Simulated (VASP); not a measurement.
# ZrC (P6/mmm) in VASP: notebook

Runs on ZrC. Level: PBE. Tasks: relaxation of cell and atoms, single point.

All numbers are computed with VASP 6.6.1; they aren't measurements. Logs are shortened: lines on timing, memory, paths and dates and some standing lists are left out, and cuts for length are marked.

## Step 1: The cell of the first run

The structure is hexagonal, space group P6/mmm (No. 191). The conventional cell has a = 3.105 Å, b = 3.105 Å, c = 3.749 Å, α = 90.00°, β = 90.00°, γ = 120.00°. Within 2.5 Å of Zr (site symmetry 6/mmm) lie 2 C at 1.87 Å. Within 2.5 Å of C (site symmetry 6/mmm) lie 2 Zr at 1.87 Å.

The cell was generated, and may not be a known phase.

## Step 2: Relaxation of cell and atoms, PBE

File INCAR:

```
SYSTEM = ZrC
PREC = Accurate
ENCUT = 600
EDIFF = 1E-7
ISMEAR = 0
SIGMA = 0.2
LREAL = .FALSE.
LASPH = .TRUE.
NELM = 120
ALGO = Normal
ISIF = 3
LWAVE = .FALSE.
LCHARG = .FALSE.
GGA = PE
IBRION = 2
NSW = 36
EDIFFG = -0.08
GGA_COMPAT = .FALSE.
NELMIN = 4
```

File KPOINTS:

```
regular mesh
0
G
  7 7 5
  0 0 0
```

File POSCAR:

```
ZrC
1.0
    3.1051324500      0.0000000000      0.0000000000
   -1.5525662200      2.6891235800      0.0000000000
    0.0000000000      0.0000000000      3.7493551900
Zr C
1 1
Direct
    0.0000000000      0.0000000000      0.5000000000
    0.0000000000      0.0000000000      0.0000000000
```

Potentials or basis: VASP PAW PBE potentials, release 64 (Zr_sv, C).

The run is started by

```
$ cat potpaw_PBE.64/Zr_sv/POTCAR potpaw_PBE.64/C/POTCAR > POTCAR
$ mpirun -np 1 vasp_std > vasp.out
```

OUTCAR:

```text
SYSTEM = ZrC
   PREC = Accurate
   ENCUT = 600
   EDIFF = 1E-7
   ISMEAR = 0
   LREAL = .FALSE.
   LASPH = .TRUE.
   NELM = 120
   ISIF = 3
   GGA = PE
   IBRION = 2
   NSW = 36
   EDIFFG = -0.08
   NELMIN = 4

 ion  position               nearest neighbor table
   1  0.000  0.000  0.500-   2 1.87   2 1.87
   2  0.000  0.000  0.000-   1 1.87   1 1.87

  LATTYP: Found a hexagonal cell.
 ALAT       =     3.1051324500
 C/A-ratio  =     1.2074702933

  Lattice vectors:

 A1 = (   3.1051324500,   0.0000000000,   0.0000000000)
 A2 = (  -1.5525662200,   2.6891235800,   0.0000000000)
 A3 = (   0.0000000000,   0.0000000000,   3.7493551900)

Analysis of symmetry for initial positions (statically):
=====================================================================
 Subroutine PRICEL returns:
 Original cell was already a primitive cell.

 Routine SETGRP: Setting up the symmetry group for a
 hexagonal supercell.

 Subroutine GETGRP returns: Found 24 space group operations
 (whereof 24 operations were pure point group operations)
 out of a pool of 24 trial point group operations.

The static configuration has the point symmetry D_6h.

Analysis of symmetry for dynamics (positions and initial velocities):
=====================================================================
 Subroutine PRICEL returns:
 Original cell was already a primitive cell.

 Routine SETGRP: Setting up the symmetry group for a
 hexagonal supercell.

 Subroutine GETGRP returns: Found 24 space group operations
 (whereof 24 operations were pure point group operations)
 out of a pool of 24 trial point group operations.

The dynamic configuration has the point symmetry D_6h.

 Subroutine INISYM returns: Found 24 space group operations
 (whereof 24 operations are pure point group operations),
 and found     1 'primitive' translations

----------------------------------------------------------------------------------------

                                     Primitive cell

  volume of cell :      31.3074

  direct lattice vectors                    reciprocal lattice vectors
     3.105132450  0.000000000  0.000000000     0.322047454  0.185934184  0.000000000
    -1.552566220  2.689123580  0.000000000     0.000000000  0.371868369  0.000000000
     0.000000000  0.000000000  3.749355190     0.000000000  0.000000000  0.266712528

  length of vectors
     3.105132450  3.105132444  3.749355190     0.371868368  0.371868369  0.266712528

  position of ions in fractional coordinates (direct lattice)
     0.000000000  0.000000000  0.500000000
     0.000000000  0.000000000  0.000000000

  ion indices of the primitive-cell ions
   primitive index   ion index
                 1           1
                 2           2

----------------------------------------------------------------------------------------

 KPOINTS: regular mesh

Automatic generation of k-mesh.
 Grid dimensions read from file:
 generate k-points for:    7    7    5

 Generating k-lattice:

  Cartesian coordinates                     Fractional coordinates (reciprocal lattice)
     0.046006779  0.026562026  0.000000000     0.142857143  0.000000000  0.000000000
     0.000000000  0.053124053  0.000000000     0.000000000  0.142857143  0.000000000
     0.000000000  0.000000000  0.053342506     0.000000000  0.000000000  0.200000000

  Length of vectors
     0.053124053  0.053124053  0.053342506

  Shift w.r.t. Gamma in fractional coordinates (k-lattice)
     0.000000000  0.000000000  0.000000000

 Subroutine IBZKPT returns following result:
 ===========================================

 Found     24 irreducible k-points:

 Following reciprocal coordinates:
            Coordinates               Weight
  0.000000  0.000000  0.000000      1.000000
  0.142857  0.000000  0.000000      6.000000
  0.285714  0.000000  0.000000      6.000000
  0.428571  0.000000  0.000000      6.000000
  0.142857  0.142857  0.000000      6.000000
  0.285714  0.142857  0.000000     12.000000
[... 16 lines left out ...]
  0.428571  0.142857  0.400000     12.000000
  0.285714  0.285714  0.400000     12.000000
   k-points           NKPTS =     24   k-points in BZ     NKDIM =     24   number of bands    NBANDS=     12
   number of dos      NEDOS =    301   number of ions     NIONS =      2
   total plane-waves  NPLWV =  23520
   dimension x,y,z NGX =    28 NGY =   28 NGZ =   30
   dimension x,y,z NGXF=    56 NGYF=   56 NGZF=   60
   ions per type =               1   1
   NGX,Y,Z   is equivalent  to a cutoff of  14.99, 14.99, 13.30 a.u.
   NGXF,Y,Z  is equivalent  to a cutoff of  29.98, 29.98, 26.60 a.u.
 SYSTEM =  ZrC
   PREC   = accura    normal or accurate (medium, high low for compatibility)
   ISTART =      0    job   : 0-new  1-cont  2-samecut
   ICHARG =      2    charge: 1-file 2-atom 10-const
   ISPIN  =      1    spin polarized calculation?
   LNONCOLLINEAR =      F non collinear calculations
   LSORBIT =      F    spin-orbit coupling
   LASPH  =      T    aspherical Exc in radial PAW
   ENCUT  =  600.0 eV  44.10 Ry    6.64 a.u.   6.20  6.20  7.49*2*pi/ulx,y,z
   NELM   =    120;   NELMIN=  4; NELMDL= -5     # of ELM steps
   EDIFF  = 0.1E-06   stopping-criterion for ELM
   LREAL  =      F    real-space projection
   EDIFFG = -.8E-01   stopping-criterion for IOM
   NSW    =     36    number of steps for IOM
   IBRION =      2    ionic relax: 0-MD 1-quasi-New 2-CG
   NFREE  =      1    steps in history (QN), initial steepest desc. (CG)
   ISIF   =      3    stress and relaxation
   ISYM   =      2    0-nonsym 1-usesym 2-fastsym
   POTIM  = 0.5000    time-step for ionic-motion
   TEBEG  =    0.0;   TEEND  =   0.0 temperature during run
   PSTRESS=    0.0 pullay stress
   NELECT =      16.0000    total number of electrons
   NUPDOWN=      -1.0000    fix difference up-down
   EMIN   =  10.00;   EMAX   =-10.00  energy-range for DOS
   EFERMI =   0.00;   METHOD = LEGACY
   ISMEAR =     0;   SIGMA  =   0.20  broadening in eV -4-tet -1-fermi 0-gaus
   EFERMI_NEDOS =   21; number of points for ismear=-14 and -15
   IALGO  =     38    algorithm
   IMIX   =      4    mixing-type and parameters
     AMIX     =   0.40;   BMIX     =  1.00
     AMIX_MAG =   1.60;   BMIX_MAG =  1.00
  volume/ion in A,a.u.               =      15.65       105.64
  Fermi-wavevector in a.u.,A,eV,Ry     =   1.308877  2.473420 23.308961  1.713160
  Thomas-Fermi vector in A             =   2.439514
   LORBIT       =      0    0 simple, 1 ext, 2 COOP (PROOUT), +10 PAW based schemes
   GGA     = PE    functional components
   LHFCALC =     F    Hartree Fock is set to
   AEXX    =    0.0000 exact exchange contribution
   IVDW    =     0    specifies the selected vdW correction
   LEPSILON=     F    determine dielectric tensor
   LRPA    =     F    only Hartree local field effects (RPA)
 conjugate gradient relaxation of ions
 non-spin polarized calculation
 Gauss-broadening in eV      SIGMA  =   0.20
  energy-cutoff  :      600.00
  volume of cell :       31.31
 maximum number of plane-waves:      1059
 NGX is ok and might be reduce to    28
   NGX = 13   NGY = 13   NGZ = 15

--------------------------------------- Ionic step        1  -------------------------------------------

 number of electron      16.0000000 magnetization

 Free energy of the ion-electron system (eV)
  ---------------------------------------------------
  ext. energy  EPLUGINS =         0.00000000
  ---------------------------------------------------
  free energy    TOTEN  =       -12.63036059 eV

  energy without entropy =      -12.62097253  energy(sigma->0) =      -12.62566656

------------------------ aborting loop because EDIFF is reached ----------------------------------------

  FORCE on cell =-STRESS in cart. coord.  units (eV):
  Direction    XX          YY          ZZ          XY          YZ          ZX
  --------------------------------------------------------------------------------------
  -------------------------------------------------------------------------------------
  Total        3.2476742      3.2476742     10.8948173      0.0000000      0.0000000      0.0000000
  in kB      166.2017369    166.2017364    557.5490249      0.0000003      0.0000000      0.0000000
  external PRESSURE =     296.6508327 kB  Pullay stress =       0.0000000 kB

 VOLUME and BASIS-vectors are now :
 -----------------------------------------------------------------------------
  energy-cutoff  :      600.00
  volume of cell :       31.31
      direct lattice vectors                 reciprocal lattice vectors
     3.105132450  0.000000000  0.000000000     0.322047454  0.185934184  0.000000000
    -1.552566220  2.689123580  0.000000000     0.000000000  0.371868369  0.000000000
     0.000000000  0.000000000  3.749355190     0.000000000  0.000000000  0.266712528
[... 73 lines left out ...]
 POSITION                                       TOTAL-FORCE (eV/Angst)
 -----------------------------------------------------------------------------------
     -1.63095      2.82488      2.19217         0.000000      0.000000      0.000000
      0.00000      0.00000      0.00000        -0.000000      0.000000      0.000000
 -----------------------------------------------------------------------------------
    total drift:                               -0.000000      0.000000      0.000000

  FREE ENERGIE OF THE ION-ELECTRON SYSTEM (eV)
  ---------------------------------------------------
  free  energy   TOTEN  =       -13.7220153208 eV

  energy  without entropy=      -13.6689259281  energy(sigma->0) =      -13.69547062

--------------------------------------- Ionic step        4  -------------------------------------------

 number of electron      15.9999999 magnetization

 E-fermi :   4.9905     XC(G=0):  -9.9780

 val. band max:        4.9810687864   @ k =   0.1429   0.1429   0.2000
 cond. band min:       5.0018185570   @ k =   0.1429   0.1429   0.4000
 fundamental gap:      0.0207497706
 Fermi energy:         4.9904554107

 k-point     1 :       0.0000    0.0000    0.0000
  band No.  band energies     occupation
      1     -43.6684      2.00000
      2     -21.6295      2.00000
      3     -21.4682      2.00000
      4     -21.4682      2.00000
      5      -5.0994      2.00000
      6       2.0310      2.00000
      7       4.8037      1.81330
      8       6.2805      0.00000
      9       6.2805      0.00000
     10       6.9988      0.00000
     11       6.9988      0.00000
     12       8.6292      0.00000

 k-point     2 :       0.1429    0.0000    0.0000
  band No.  band energies     occupation
      1     -43.6541      2.00000
      2     -21.6124      2.00000
      3     -21.5897      2.00000
      4     -21.4961      2.00000
      5      -4.9013      2.00000
      6       2.4773      2.00000
      7       4.8473      1.68854
      8       5.6698      0.00000
      9       6.5713      0.00000
     10       6.6049      0.00000
     11       7.0585      0.00000
     12       7.8865      0.00000
[... 494 lines left out ...]
 POSITION                                       TOTAL-FORCE (eV/Angst)
 -----------------------------------------------------------------------------------
      0.00000     -0.00000      2.24489        -0.000000      0.000000      0.000000
     -0.00000      0.00000      0.00000         0.000000     -0.000000      0.000000
 -----------------------------------------------------------------------------------
    total drift:                               -0.000000     -0.000000      0.000000

  FREE ENERGIE OF THE ION-ELECTRON SYSTEM (eV)
  ---------------------------------------------------
  free  energy   TOTEN  =       -13.8067300154 eV

  energy  without entropy=      -13.7728445198  energy(sigma->0) =      -13.78978727

--------------------------------------- Ionic step        9  -------------------------------------------

 number of electron      16.0000002 magnetization

 Free energy of the ion-electron system (eV)
  ---------------------------------------------------
  ext. energy  EPLUGINS =         0.00000000
  ---------------------------------------------------
  free energy    TOTEN  =       -13.80704939 eV

  energy without entropy =      -13.77332572  energy(sigma->0) =      -13.79018756

 E-fermi :   5.9016     XC(G=0): -10.4647

 val. band max:        5.8682506795   @ k =   0.1429   0.1429   0.2000
 cond. band min:       5.9747372463   @ k =   0.1429   0.1429   0.4000
 fundamental gap:      0.1064865668
 Fermi energy:         5.9016270942

 k-point     1 :       0.0000    0.0000    0.0000
  band No.  band energies     occupation
      1     -42.5880      2.00000
      2     -20.5689      2.00000
      3     -20.1395      2.00000
      4     -20.1395      2.00000
      5      -4.5801      2.00000
      6       2.7422      2.00000
      7       5.1037      2.00000
      8       7.3047      0.00000
      9       7.3047      0.00000
     10       8.3450      0.00000
     11       8.3450      0.00000
     12      10.2401      0.00000

 k-point     2 :       0.1429    0.0000    0.0000
  band No.  band energies     occupation
      1     -42.5580      2.00000
      2     -20.5364      2.00000
      3     -20.3585      2.00000
      4     -20.1884      2.00000
      5      -4.3163      2.00000
      6       3.3398      2.00000
      7       5.1742      2.00000
      8       6.6020      0.00000
      9       7.7122      0.00000
     10       7.7827      0.00000
     11       8.2985      0.00000
     12       9.1242      0.00000
[... 350 lines left out ...]
 POSITION                                       TOTAL-FORCE (eV/Angst)
 -----------------------------------------------------------------------------------
      0.00000     -0.00000      2.24037         0.000000     -0.000000      0.000000
      0.00000      0.00000      0.00000        -0.000000      0.000000      0.000000
 -----------------------------------------------------------------------------------
    total drift:                               -0.000000     -0.000000      0.000000

  FREE ENERGIE OF THE ION-ELECTRON SYSTEM (eV)
  ---------------------------------------------------
  free  energy   TOTEN  =       -13.8070493926 eV

  energy  without entropy=      -13.7733257241  energy(sigma->0) =      -13.79018756

 reached required accuracy - stopping structural energy minimisation
```

Wall time 72 s (1 thread of Intel Xeon 8481C, shared host); peak memory 0.17 GiB.

Results:

```yaml
Free_energy: -13.8070 eV
Relaxed_volume: 18.19 Å³/atom
Relaxed_cell: a = 3.062 Å, b = 3.062 Å, c = 4.481 Å, α = 90.00°, β = 90.00°, γ = 120.00°
Space_group_after_relaxing_to_0.1_Å: P6/mmm (No. 191)
Energy_gained_by_relaxing: 588.3 meV/atom
Ionic_steps: 9
Pressure_after_relaxing: -0.1 GPa
Band_gap_on_the_k_mesh: zero (bands 8 and 9 overlap by 1.90 eV)
```

Stress tensor (GPa, compression positive):
```
-0.03  0.00  0.00
 0.00 -0.03  0.00
 0.00  0.00 -0.11
```

Step by step:
```csv
step,energy change (eV),largest force (eV/Å),pressure (GPa),volume (Å³)
1,0.0000,0.0000,29.67,31.31
2,-0.7475,0.0000,-13.41,45.97
3,-1.0917,0.0000,-2.09,40.40
4,-1.0925,0.0000,-1.38,40.14
5,-1.1255,0.0000,-1.89,39.33
6,-1.1629,0.0000,-3.13,37.90
7,-1.1757,0.0000,-0.91,36.66
8,-1.1764,0.0000,-0.24,36.33
9,-1.1767,0.0000,-0.05,36.38
```

Final structure:
```
CELL_PARAMETERS angstrom
3.06196 0.00000 0.00000
-1.53098 2.65173 0.00000
0.00000 0.00000 4.48074
ATOMIC_POSITIONS crystal
Zr 0.00000 0.00000 0.50000
C 0.00000 0.00000 0.00000
```

Caveat: the volume moved by over 15 % at a fixed basis, so the end points are rough.

(Continued in part 2 of 2.)

The gap in the log of VASP goes by the Fermi energy; the results here count the filled bands.